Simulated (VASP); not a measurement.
Set up this calculation in VASP 6.6.1, as the native input.

```
Task                   : single point
Functional             : PBE
Potentials or basis    : VASP PAW PBE potentials, release 64 (Sn_d, Mn_pv)
Cutoff                 : 520 eV
k mesh                 : 10 × 10 × 10
Occupations            : gaussian, width 0.1 eV
Spin                   : no spin polarisation
Dipole correction      : no
Further INCAR settings : ALGO = Fast; EDIFF = 1e-06; NBANDS = 36
```

The structure of MnSn3 lies in POSCAR:

```
MnSn3
1.0
    0.0000000000      3.5220257693      3.5220257693
    3.5220257693      0.0000000000      3.5220257693
    3.5220257693      3.5220257693      0.0000000000
Sn Mn
3 1
Direct
    0.2500000000      0.2500000000      0.2500000000
    0.7500000000      0.7500000000      0.7500000000
    0.5000000000      0.5000000000      0.5000000000
    0.0000000000      0.0000000000      0.0000000000
```

One way to write it, as run:

INCAR

```
  ALGO = Fast
  EDIFF = 1E-6
  ENCUT = 520
  GGA = PE
  ISIF = 2
  ISMEAR = 0
  LASPH = True
  LCHARG = False
  LREAL = False
  LWAVE = False
  NBANDS = 36
  NELM = 60
  PREC = Accurate
  SIGMA = 0.1
```

KPOINTS

```
k-points
0
Gamma
  10 10 10
```

Potentials or basis: VASP PAW PBE potentials, release 64 (Sn_d, Mn_pv).

Run with:

```sh
$ cat potpaw_PBE.64/Sn_d/POTCAR potpaw_PBE.64/Mn_pv/POTCAR > POTCAR
$ mpirun -np 1 vasp_std > vasp.out
```

It gave:

```yaml
Pressure: 0.0 GPa
Band_gap_on_the_k_mesh: zero (an odd number of electrons rules out a gap without spin polarisation)
```

Caveat: spin-orbit coupling is left out, which moves the levels of the heavy elements; the run has no spin polarisation.

Run time: 4.1 min on 1 thread of Intel(R) Xeon(R) Platinum 8375C CPU @ 2.90GHz (Ice Lake) (shared host), peak memory 0.31 GiB.
